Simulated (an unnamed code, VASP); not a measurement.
Two plane-wave programs on MgI2

```
Mg I
1.0
     4.13073    0.00000    0.00000
    -2.06536    3.57731    0.00000
     0.00000    0.00000    7.02434
Mg I
1 2
Direct
  0.00000 0.00000 0.00000
  0.33333 0.66667 0.76251
  0.66667 0.33333 0.23749
```

Alike in both runs: task single point; functional PBEsol; k mesh 6 × 6 × 4; occupations gaussian, width 0.02 eV; no spin polarisation.

|  | VASP | unnamed code |
| --- | --- | --- |
| version | VASP 6.6.1 | unnamed code |
| potentials or method | VASP PAW PBE potentials, release 64 (Mg, I) | scalar-relativistic, plane waves, PAW |
| plane-wave cutoff (eV) | 520 | 420 |
| valence electrons in the cell | 16 | 44 |

```csv
,VASP,unnamed code,unnamed code less VASP
gap on the k mesh at the Fermi level (eV),3.54,3.55,+0.012
least direct gap on the mesh (eV),3.69,3.70,+0.008
pressure (GPa),0.0,0.0,+0.02
```

VASP's potentials were made for PBE, not for PBEsol. VASP's potentials hold 16 valence electrons a cell and the unnamed code's 44, so a difference there can come from the potentials and not from the codes.

Neither program's run includes spin-orbit coupling.

How long it took:

- unnamed code: 15 s of wall time on 1 thread of an Arm Neoverse V2, started by `dft run input.yaml --threads 1 --pin off --max-ram 2560MiB --backend cpu --events-out ev --progress --plain --runs-dir out`.

Each run was timed once on a host shared with other jobs, which can slow it. A time includes anything else that the run computed. The unnamed code was a development build.
